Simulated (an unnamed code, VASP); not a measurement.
Two plane-wave programs on Ti

The input INCAR:

```
ALGO     = Fast           # electronic algorithm
EDIFF    = 1E-6           # SCF threshold, eV
ENCUT    = 520            # plane-wave cutoff, eV
GGA      = CA             # functional
ISIF     = 2              # what is computed and relaxed
ISMEAR   = 0              # smearing method
LASPH    = T              # aspherical terms in the spheres
LCHARG   = T              # write CHGCAR
LELF     = T              # ELF
LREAL    = F              # projectors in reciprocal space
LVHAR    = T            
LWAVE    = F              # write WAVECAR
NBANDS   = 12             # bands
NELM     = 60             # most SCF steps
PREC     = Accurate       # precision mode
SIGMA    = 0.15           # smearing width, eV
```

File KPOINTS:

```
k-points
0
Gamma
  22 22 22
```

The input POSCAR:

```
Ti
1.0
    0.0000000000      1.9732954049      2.3028357375
    1.9732954049      0.0000000000      2.3028357375
    1.9732954049      1.9732954049      0.0000000000
Ti
1
Direct
    0.0000000000      0.0000000000      0.0000000000
```

Input for the unnamed code:

```yaml
crystal:
  lattice:
    - [0.0, 1.9732954049, 2.3028357375]
    - [1.9732954049, 0.0, 2.3028357375]
    - [1.9732954049, 1.9732954049, 0.0]
  atoms:
    - { symbol: Ti, position: [0.0, 0.0, 0.0] }
basis:
  ecutwfc: 520.0
kpoints:
  mp_grid: { grid: [22, 22, 22] }
hamiltonian:
  xc: lda
  pseudopotentials: { kind: paw, paw: { folder: soft_1 } }
scf:
  occupations: { method: gaussian, width: 0.15 }
output:
  forces: true
  stress: true
  eigenvalues: true
```

Alike in both runs: task single point; functional LDA; k mesh 22 × 22 × 22; occupations gaussian, width 0.15 eV; no spin polarisation.

|  | VASP | unnamed code |
| --- | --- | --- |
| version | VASP 6.6.1 | unnamed code |
| potentials or method | VASP PAW LDA potentials, release 64 (Ti_sv) | scalar-relativistic, plane waves, PAW |
| plane-wave cutoff (eV) | 520 | 520 |
| valence electrons in the cell | 12 | 12 |

```tsv
	VASP	unnamed code	unnamed code less VASP
gap on the k mesh at the Fermi level (eV)	none	none	-
pressure (GPa)	-11.6	-11.6	+0.02
traceless stress, the component that is largest in VASP (GPa)	-2.77	-2.79	-0.019
```

The unnamed code warns that its potentials were made for another functional, while VASP's fit it. LDA's correlation is that of Perdew and Zunger in VASP and of Perdew and Wang (1992) in the unnamed code. A gap of «none» marks a metal or a gap that the smearing closes.

Run times:

- unnamed code: 3.8 s of wall time on 1 thread of an AMD EPYC 9R45 (Zen 5), started by `dft run input.yaml --threads 1 --pin off --max-ram 2048MiB --backend cpu --events-out ev --progress --plain --runs-dir out`.

Each run was timed once on a shared host, so it is rough. A time includes anything else that the run computed. The unnamed code was a development build.
